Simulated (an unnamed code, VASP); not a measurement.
# HgTe in VASP and in the unnamed code

```
Hg Te
1.0
     4.67610    0.00000    0.00000
    -2.33805    4.04962    0.00000
     0.00000    0.00000   10.38360
Hg Te
3 3
Direct
  0.30887 0.30887 0.00000
  0.00000 0.69113 0.66667
  0.69113 0.00000 0.33333
  0.48886 0.48886 0.50000
  0.00000 0.51114 0.16667
  0.51114 0.00000 0.83333
```

Alike in both runs: functional r2SCAN; k mesh 6 × 6 × 4; occupations gaussian, width 0.02 eV; no spin polarisation.

The unnamed code relaxed the structure, and its values are those at the end. VASP's run is a single point on that final structure, the one shown.

|  | VASP | unnamed code |
| --- | --- | --- |
| version | VASP 6.6.1 | unnamed code |
| potentials or method | VASP PAW PBE potentials, release 64 (Hg, Te) | scalar-relativistic, plane waves, PAW |
| plane-wave cutoff (eV) | 550 | 500 |
| valence electrons in the cell | 54 | 108 |

VASP gave:

- gap on the k mesh at the Fermi level (eV): 0.94
- least direct gap on the mesh (eV): 1.11
- pressure (GPa): 0.1
- rms of the force components (eV/Å): 0.014

Problem. Estimate the unnamed code's values.

Solution. gap on the k mesh at the Fermi level (eV): 0.96; least direct gap on the mesh (eV): 1.13; pressure (GPa): 0.0; rms of the force components (eV/Å): 0.001.

VASP's potentials were made for PBE, not for r2SCAN. The functional is the same, so the differences come from potentials, cutoffs and numerics. VASP's potentials hold 54 valence electrons a cell and the unnamed code's 108, so a difference there can come from the potentials and not from the codes.

Neither program's run includes spin-orbit coupling.

Cost of the runs:

- unnamed code: 8.0 min of wall time on 1 thread of an Arm Neoverse V2, started by `dft run input.yaml --threads 1 --pin off --max-ram 3072MiB --backend cpu --events-out ev --progress --plain --runs-dir out`.

Each time is that of a single run on a host shared with other jobs, which can slow it. The unnamed code's time covers its whole relaxation, of 7 steps. The unnamed code was a development build. These times show the scale of the cost.
